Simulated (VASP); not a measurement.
A run of VASP 6.6.1 is set up as follows.

The input INCAR:

```
SYSTEM = SiBr5
PREC = Accurate
ENCUT = 500
EDIFF = 1E-6
ISMEAR = 0
SIGMA = 0.2
LREAL = .FALSE.
LASPH = .TRUE.
NELM = 120
ALGO = Normal
ISIF = 2
LWAVE = .FALSE.
LCHARG = .FALSE.
GGA = PE
NBANDS = 28
GGA_COMPAT = .FALSE.
```

KPOINTS

```
Automatic mesh
0
G
  3 3 3
  0 0 0
```

The input POSCAR:

```
SiBr5
1.0
    5.5626397077      0.0000000000      0.0000000000
   -2.7813198538      4.8173872989      0.0000000000
    0.0000000000      0.0000000000      8.0620474361
Si Br
1 5
Direct
    0.0000000000      0.0000000000      0.0000000000
    0.3333333333      0.6666666667      0.0000000000
    0.6666666667      0.3333333333      0.0000000000
    0.5000000000      0.0000000000      0.5000000000
    0.5000000000      0.5000000000      0.5000000000
    0.0000000000      0.5000000000      0.5000000000
```

Potentials or basis: VASP PAW PBE potentials, release 64 (Si, Br).

The run is started by

```bash
$ cat potpaw_PBE.64/Si/POTCAR potpaw_PBE.64/Br/POTCAR > POTCAR
$ mpirun -np 1 vasp_std > vasp.out
```

**Question.** What does it give for the band gap on the k mesh?

**Answer.** Zero (an odd number of electrons rules out a gap without spin polarisation).

**Question.** Predict the pressure.

**Answer.** 0.1 GPa.

Stress tensor (GPa, compression positive):
```
0.03 0.00 0.00
0.00 0.03 0.00
0.00 0.00 0.19
```

Caveat: the k points lie up to 0.43 Å⁻¹ apart, too coarse for converged energies and pressures of a metal; this functional lacks dispersion, which binds layers or chains, so the pressure and a relaxed spacing across them are unreliable; an odd number of electrons without spin polarisation forces a metal; a magnetic or distorted state may lie lower.

Timing: the PBE single point behind this (6 atoms in its input) took 53 s of wall time on one MPI rank of Intel Xeon 8481C. The host was shared with other jobs, which can slow a run.
